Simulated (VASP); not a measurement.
Wanted: the native input for a VASP 6.6.1 run.

* Task: single point
* Functional: LDA
* Potentials or basis: VASP PAW LDA potentials, release 64 (Pt)
* Cutoff: 500 eV
* k mesh: 12 × 12 × 12
* Occupations: methfessel-paxton, width 0.05 eV
* Spin: no spin polarisation
* Dipole correction: no
* Further INCAR settings: ALGO = Normal; EDIFF = 1e-06; NBANDS = 11

The structure of Pt lies in POSCAR:

```
Pt
1.0
    1.4066860000      0.8121510000      4.6101320000
   -1.4066860000      0.8121510000      4.6101320000
    0.0000000000     -1.6243010000      4.6101320000
Pt
1
Direct
    0.0000000000      0.0000000000      0.0000000000
```

These files were run (other wordings do the same):

INCAR

```
SYSTEM = Pt
PREC = Accurate
ENCUT = 500
EDIFF = 1E-6
ISMEAR = 1
SIGMA = 0.05
LREAL = .False.
LASPH = .True.
NELM = 120
ALGO = Normal
ISIF = 2
LWAVE = .False.
LCHARG = .False.
GGA = CA
NBANDS = 11
GGA_COMPAT = .False.
```

KPOINTS

```
Automatic mesh
0
Gamma
  12 12 12
  0 0 0
```

Potentials or basis: VASP PAW LDA potentials, release 64 (Pt).

Launch:

```console
$ cat potpaw_LDA.64/Pt/POTCAR > POTCAR
$ mpirun -np 1 vasp_std > vasp.out
```

It gave:

```yaml
Pressure: -20.1 GPa
Band_gap_on_the_k_mesh: zero (band 5 reaches 2.19 eV, above the bottom of band 6 at 1.20 eV)
```

Caveat: spin-orbit coupling is left out, which moves the levels of the heavy elements.

It took 87 s on 1 thread of Intel(R) Xeon(R) Platinum 8259CL CPU @ 2.50GHz (Skylake/Cascade Lake) (shared host), peak memory 0.21 GiB.
